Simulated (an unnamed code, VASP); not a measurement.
CdO: VASP beside the unnamed code

```
CELL_PARAMETERS angstrom
0.00000 2.38042 2.38042
2.38042 0.00000 2.38042
2.38042 2.38042 0.00000
ATOMIC_POSITIONS crystal
Cd 0.00000 0.00000 0.00000
O 0.50000 0.50000 0.50000
```

Alike in both runs: task single point; functional LDA; k mesh 10 × 10 × 10; occupations fermi-dirac, width 0.05 eV; no spin polarisation.

|  | VASP | unnamed code |
| --- | --- | --- |
| version | VASP 6.6.1 | unnamed code |
| potentials or method | VASP PAW LDA potentials, release 64 (Cd, O) | unnamed-code PAW |
| plane-wave cutoff (eV) | 600 | 420 |
| valence electrons in the cell | 18 | 26 |

|  | VASP | unnamed code | unnamed code less VASP |
| --- | --- | --- | --- |
| gap on the k mesh at the Fermi level (eV) | none | none | - |
| pressure (GPa) | -9.6 | -10.8 | -1.26 |

LDA's correlation is that of Perdew and Zunger in VASP and of Perdew and Wang (1992) in the unnamed code. A gap of «none» marks a metal or a gap that the smearing closes. VASP's potentials hold 18 valence electrons a cell and the unnamed code's 26, so a difference there can come from the potentials and not from the codes.

Run times:

|  | VASP | unnamed code |
| --- | --- | --- |
| wall time | not given | 1.2 s |
| run on | 1 core | 1 thread |
| processor | Intel Xeon Platinum 8259CL (Skylake/Cascade Lake) | Intel Xeon at 2.3 GHz |
| launch command | `mpirun -np 1 vasp_std > vasp.out` | `dft run input.yaml --threads 1 --pin off --max-ram 3584MiB --backend cpu --events-out ev --progress --plain --runs-dir out` |

Each run was timed once on a shared host, so it is rough. A run may also have computed things that aren't shown. The unnamed code was a development build. These times show the scale of the cost.
